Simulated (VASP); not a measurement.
# Sn2HO2 in VASP: single point with PBE+D3(BJ)

Aim: the single point of Sn2HO2 with PBE+D3(BJ).

Program: VASP 6.6.1. These are calculated values, not measurements. Logs are shortened: lines on timing, memory, paths and dates and some standing lists are left out, and cuts for length are marked.

### 1 The cell of the first run

The cell holds a slab with vacuum, 5 atoms: a = 3.820 Å, b = 3.820 Å, c = 19.363 Å, α = 90.00°, β = 90.00°, γ = 90.00°.

### 2 Single point, PBE+D3(BJ), collinear spin

INCAR

```
SYSTEM = Sn2HO2
PREC = Accurate
ENCUT = 520
EDIFF = 1E-6
ISMEAR = 0
SIGMA = 0.05
LREAL = .False.
LASPH = .True.
NELM = 150
ALGO = Normal
ISIF = 2
LWAVE = .False.
LCHARG = .False.
ISPIN = 2
MAGMOM = 0 0 0 0 1
LORBIT = 11
LDIPOL = .True.
IDIPOL = 3
DIPOL = 0.5 0.5 0.303
GGA = PE
IVDW = 12
NBANDS = 32
```

KPOINTS

```
regular mesh
0
Gamma
  7 7 1
  0 0 0
```

POSCAR

```
Sn2HO2
1.0
    3.8201629938      0.0000000000      0.0000000000
    0.0000000000      3.8201629938      0.0000000000
    0.0000000000      0.0000000000     19.3630415395
Sn O H
2 2 1
Direct
    0.7500000000      0.2500000000      0.2065791158
    0.2500000000      0.7500000000      0.3286178737
    0.2500000000      0.2500000000      0.2675984948
    0.7500000000      0.7500000000      0.2675984948
    0.2500000000      1.0000000000      0.4422363874
```

Potentials or basis: VASP PAW PBE potentials, release 64 (Sn_d, O, H).

On the command line:

```console
$ cat potpaw_PBE.64/Sn_d/POTCAR potpaw_PBE.64/O/POTCAR potpaw_PBE.64/H/POTCAR > POTCAR
$ mpirun -np 1 vasp_std > vasp.out
```

OUTCAR:

```text
SYSTEM = Sn2HO2
   PREC = Accurate
   ENCUT = 520
   EDIFF = 1E-6
   ISMEAR = 0
   LREAL = .False.
   LASPH = .True.
   NELM = 150
   ISIF = 2
   ISPIN = 2
   LORBIT = 11
   GGA = PE
   IVDW = 12
 IVDW          = 12

 ion  position               nearest neighbor table
   1  0.750  0.250  0.207-   3 2.25   4 2.25   4 2.25   3 2.25   2 3.59   2 3.59   2 3.59   2 3.59

   2  0.250  0.750  0.329-   3 2.25   4 2.25   3 2.25   4 2.25   1 3.59   1 3.59   1 3.59   1 3.59

   3  0.250  0.250  0.268-   2 2.25   2 2.25   1 2.25   1 2.25
   4  0.750  0.750  0.268-   2 2.25   2 2.25   1 2.25   1 2.25
   5  0.250  0.000  0.442-

  LATTYP: Found a simple tetragonal cell.
 ALAT       =     3.8201629938
 C/A-ratio  =     5.0686427702

  Lattice vectors:

 A1 = (   3.8201629938,   0.0000000000,   0.0000000000)
 A2 = (   0.0000000000,   3.8201629938,   0.0000000000)
 A3 = (   0.0000000000,   0.0000000000,  19.3630415395)

Analysis of symmetry for initial positions (statically):
=====================================================================
 Subroutine PRICEL returns:
 Original cell was already a primitive cell.

 Routine SETGRP: Setting up the symmetry group for a
 simple tetragonal supercell.

 Subroutine GETGRP returns: Found  2 space group operations
 (whereof  1 operations were pure point group operations)
 out of a pool of 16 trial point group operations.

The static configuration has the point symmetry C_1 .
 The point group associated with its full space group is C_1h.

Analysis of symmetry for dynamics (positions and initial velocities):
=====================================================================
 Subroutine PRICEL returns:
 Original cell was already a primitive cell.

 Routine SETGRP: Setting up the symmetry group for a
 simple tetragonal supercell.

 Subroutine GETGRP returns: Found  2 space group operations
 (whereof  1 operations were pure point group operations)
 out of a pool of 16 trial point group operations.

The dynamic configuration has the point symmetry C_1 .
 The point group associated with its full space group is C_1h.

Analysis of structural, dynamic, and magnetic symmetry:
=====================================================================
 Subroutine PRICEL returns:
 Original cell was already a primitive cell.

 Routine SETGRP: Setting up the symmetry group for a
 simple tetragonal supercell.

 Subroutine GETGRP returns: Found  2 space group operations
 (whereof  1 operations were pure point group operations)
 out of a pool of 16 trial point group operations.

The overall configuration has the point symmetry C_1 .
 The point group associated with its full space group is C_1h.

 Subroutine INISYM returns: Found  2 space group operations
 (whereof  1 operations are pure point group operations),
 and found     1 'primitive' translations

----------------------------------------------------------------------------------------

                                     Primitive cell

  volume of cell :     282.5774

  direct lattice vectors                    reciprocal lattice vectors
     3.820162994  0.000000000  0.000000000     0.261768935  0.000000000  0.000000000
     0.000000000  3.820162994  0.000000000     0.000000000  0.261768935  0.000000000
     0.000000000  0.000000000 19.363041539     0.000000000  0.000000000  0.051644779

  length of vectors
     3.820162994  3.820162994 19.363041539     0.261768935  0.261768935  0.051644779

  position of ions in fractional coordinates (direct lattice)
     0.750000000  0.250000000  0.206579116
     0.250000000  0.750000000  0.328617874
     0.250000000  0.250000000  0.267598495
     0.750000000  0.750000000  0.267598495
     0.250000000  0.000000000  0.442236387

  ion indices of the primitive-cell ions
   primitive index   ion index
                 1           1
                 2           2
                 3           3
                 4           4
                 5           5

----------------------------------------------------------------------------------------

 KPOINTS: regular mesh

[... 39 lines left out ...]
  0.428571  0.428571  0.000000      4.000000
   k-points           NKPTS =     16   k-points in BZ     NKDIM =     16   number of bands    NBANDS=     32
   number of dos      NEDOS =    301   number of ions     NIONS =      5
   total plane-waves  NPLWV = 112896
   dimension x,y,z NGX =    28 NGY =   28 NGZ =  144
   dimension x,y,z NGXF=    56 NGYF=   56 NGZF=  288
   ions per type =               2   2   1
   NGX,Y,Z   is equivalent  to a cutoff of  12.19, 12.19, 12.36 a.u.
   NGXF,Y,Z  is equivalent  to a cutoff of  24.37, 24.37, 24.73 a.u.
 SYSTEM =  Sn2HO2
   PREC   = accura    normal or accurate (medium, high low for compatibility)
   ISTART =      0    job   : 0-new  1-cont  2-samecut
   ICHARG =      2    charge: 1-file 2-atom 10-const
   ISPIN  =      2    spin polarized calculation?
   LNONCOLLINEAR =      F non collinear calculations
   LSORBIT =      F    spin-orbit coupling
   LASPH  =      T    aspherical Exc in radial PAW
   ENCUT  =  520.0 eV  38.22 Ry    6.18 a.u.   7.10  7.10 36.00*2*pi/ulx,y,z
   NELM   =    150;   NELMIN=  2; NELMDL= -5     # of ELM steps
   EDIFF  = 0.1E-05   stopping-criterion for ELM
   LREAL  =      F    real-space projection
   EDIFFG = 0.1E-04   stopping-criterion for IOM
   NSW    =      0    number of steps for IOM
   IBRION =     -1    ionic relax: 0-MD 1-quasi-New 2-CG
   NFREE  =      0    steps in history (QN), initial steepest desc. (CG)
   ISIF   =      2    stress and relaxation
   ISYM   =      2    0-nonsym 1-usesym 2-fastsym
   POTIM  = 0.5000    time-step for ionic-motion
   TEBEG  =    0.0;   TEEND  =   0.0 temperature during run
   PSTRESS=    0.0 pullay stress
   NELECT =      41.0000    total number of electrons
   NUPDOWN=      -1.0000    fix difference up-down
   EMIN   =  10.00;   EMAX   =-10.00  energy-range for DOS
   EFERMI =   0.00;   METHOD = LEGACY
   ISMEAR =     0;   SIGMA  =   0.05  broadening in eV -4-tet -1-fermi 0-gaus
   EFERMI_NEDOS =   21; number of points for ismear=-14 and -15
   IALGO  =     38    algorithm
   IMIX   =      4    mixing-type and parameters
     AMIX     =   0.40;   BMIX     =  1.00
     AMIX_MAG =   1.60;   BMIX_MAG =  1.00
  volume/ion in A,a.u.               =      56.52       381.39
  Fermi-wavevector in a.u.,A,eV,Ry     =   0.860248  1.625633 10.068673  0.740027
  Thomas-Fermi vector in A             =   1.977724
   LORBIT       =     11    0 simple, 1 ext, 2 COOP (PROOUT), +10 PAW based schemes
   GGA     = PE    functional components
   LHFCALC =     F    Hartree Fock is set to
   AEXX    =    0.0000 exact exchange contribution
   IVDW    =    12    specifies the selected vdW correction
   LEPSILON=     F    determine dielectric tensor
   LRPA    =     F    only Hartree local field effects (RPA)
 spin polarized calculation
 Gauss-broadening in eV      SIGMA  =   0.05
  energy-cutoff  :      520.00
  volume of cell :      282.58
 maximum number of plane-waves:      7644
   NGX = 15   NGY = 15   NGZ = 73

 dipolmoment           0.000000      0.000000     -0.006753 electrons x Angstroem

 number of electron      40.9999982 magnetization       0.9999999

 dipolmoment           0.000000      0.000000      0.111193 electrons x Angstroem

 Free energy of the ion-electron system (eV)
  ---------------------------------------------------
  ext. energy  EPLUGINS =         0.00000000
  ---------------------------------------------------
  free energy    TOTEN  =       -23.88318577 eV

  energy without entropy =      -23.88318577  energy(sigma->0) =      -23.88318577

 E-fermi :  -1.4863     XC(G=0):  -3.4944

 val. band max:       -1.7175833119   @ k =   0.4286   0.0000   0.0000
 cond. band min:      -1.0841358810   @ k =   0.0000   0.0000   0.0000
 fundamental gap:      0.6334474308
 Fermi energy:        -1.4862684770

 spin component 1

 k-point     1 :       0.0000    0.0000    0.0000
  band No.  band energies     occupation
      1     -23.6200      1.00000
      2     -23.2572      1.00000
      3     -23.2223      1.00000
      4     -23.2120      1.00000
      5     -23.2033      1.00000
      6     -23.1700      1.00000
[... 549 lines left out ...]
     31       6.2104      0.00000
     32       6.6758      0.00000
 Fermi energy:        -1.4862684770

 spin component 2

 k-point     1 :       0.0000    0.0000    0.0000
  band No.  band energies     occupation
      1     -23.5860      1.00000
      2     -23.2292      1.00000
      3     -23.1969      1.00000
      4     -23.1940      1.00000
      5     -23.1838      1.00000
      6     -23.1550      1.00000
[... 549 lines left out ...]
     31       6.6476      0.00000
     32       6.9123      0.00000

------------------------ aborting loop because EDIFF is reached ----------------------------------------

 vacuum level on the upper side and lower side of the slab       (xc-potential included)         0.669        -0.672

 Edisp (eV)   -0.60777

 E8    (eV) :    -0.2651

  FORCE on cell =-STRESS in cart. coord.  units (eV):
  Direction    XX          YY          ZZ          XY          YZ          ZX
  --------------------------------------------------------------------------------------
  -------------------------------------------------------------------------------------
  Total       0.51415     0.47445    -0.97125     0.00000     0.13693     0.00000
  in kB       2.91516     2.69004    -5.50687     0.00000     0.77640     0.00000
  external pressure =        0.03 kB  Pullay stress =        0.00 kB

 VOLUME and BASIS-vectors are now :
 -----------------------------------------------------------------------------
  energy-cutoff  :      520.00
  volume of cell :      282.58
      direct lattice vectors                 reciprocal lattice vectors
     3.820162994  0.000000000  0.000000000     0.261768935  0.000000000  0.000000000
     0.000000000  3.820162994  0.000000000     0.000000000  0.261768935  0.000000000
     0.000000000  0.000000000 19.363041539     0.000000000  0.000000000  0.051644779

 POSITION                                       TOTAL-FORCE (eV/Angst)
 -----------------------------------------------------------------------------------
      2.86512      0.95504      4.00000         0.000000     -0.023113     -0.027178
      0.95504      2.86512      6.36304         0.000000      0.198056      0.480694
      0.95504      0.95504      5.18152         0.000000     -0.213963     -0.060960
      2.86512      2.86512      5.18152         0.000000      0.075742      0.049581
      0.95504      0.00000      8.56304         0.000000     -0.036722     -0.442137
 -----------------------------------------------------------------------------------
    total drift:                                0.000000      0.000058      0.000026

  FREE ENERGIE OF THE ION-ELECTRON SYSTEM (eV)
  ---------------------------------------------------
  free  energy   TOTEN  =       -24.4909598190 eV

  energy  without entropy=      -24.4909598190  energy(sigma->0) =      -24.49095982

 vacuum level on the upper side and lower side of the slab         3.740         2.362

 total charge

# of ion       s       p       d       tot
------------------------------------------
    1        1.279   0.763  10.054  12.097
    2        1.260   0.752  10.063  12.075
    3        1.579   3.424   0.000   5.003
    4        1.578   3.424   0.000   5.003
    5        0.408   0.002   0.000   0.410
--------------------------------------------------
tot          6.104   8.365  20.118  34.587

 magnetization (x)

# of ion       s       p       d       tot
------------------------------------------
    1        0.001   0.003   0.001   0.006
    2        0.133  -0.001   0.006   0.139
    3        0.005   0.058   0.000   0.063
    4        0.005   0.057   0.000   0.061
    5        0.275  -0.000   0.000   0.275
--------------------------------------------------
tot          0.420   0.117   0.008   0.545
```

Run time: 4.4 min. Hardware: 1 thread of Oxide Virtual Turin-like, shared host; peak memory 0.49 GiB.

What came out:

| Quantity | Value |
| --- | --- |
| Free energy | -24.4910 eV |
| Largest force | 0.520 eV/Å |
| Band gap on the k mesh | 0.63 eV (least direct gap 1.07 eV) |
| Net moment | 1.00 μB per cell |
| Site moments | Sn +0.01, +0.14; O +0.06; H +0.28 μB |
| Valence electrons inside the program's atomic spheres | Sn 12.10, 12.07; O 5.00; H 0.41 |
| Dispersion energy per atom | -0.122 eV |

Forces on the atoms (eV/Å):
```
Sn   0.000 -0.023 -0.027
Sn   0.000  0.198  0.481
O    0.000 -0.214 -0.061
O    0.000  0.076  0.050
H    0.000 -0.037 -0.442
```

Levels at points of the mesh, in eV from the valence-band top:
Spin up:
| k point | band 19 | band 20 | band 21 | band 22 | band 23 | band 24 |
| --- | --- | --- | --- | --- | --- | --- |
| (0.00, 0.00, 0.00) | -3.01 | -2.66 | -0.44 | 1.84 | 3.05 | 4.06 |
Spin down:
| k point | band 16 | band 17 | band 18 | band 19 | band 20 | band 21 | band 22 | band 23 | band 24 | band 25 |
| --- | --- | --- | --- | --- | --- | --- | --- | --- | --- | --- |
| (0.00, 0.00, 0.00) | -5.08 | -3.32 | -2.92 | -2.91 | -1.76 | 0.63 | 1.86 | 3.63 | 4.12 | 4.39 |

Caveat: spin-orbit coupling is left out, which moves the levels of the heavy elements.
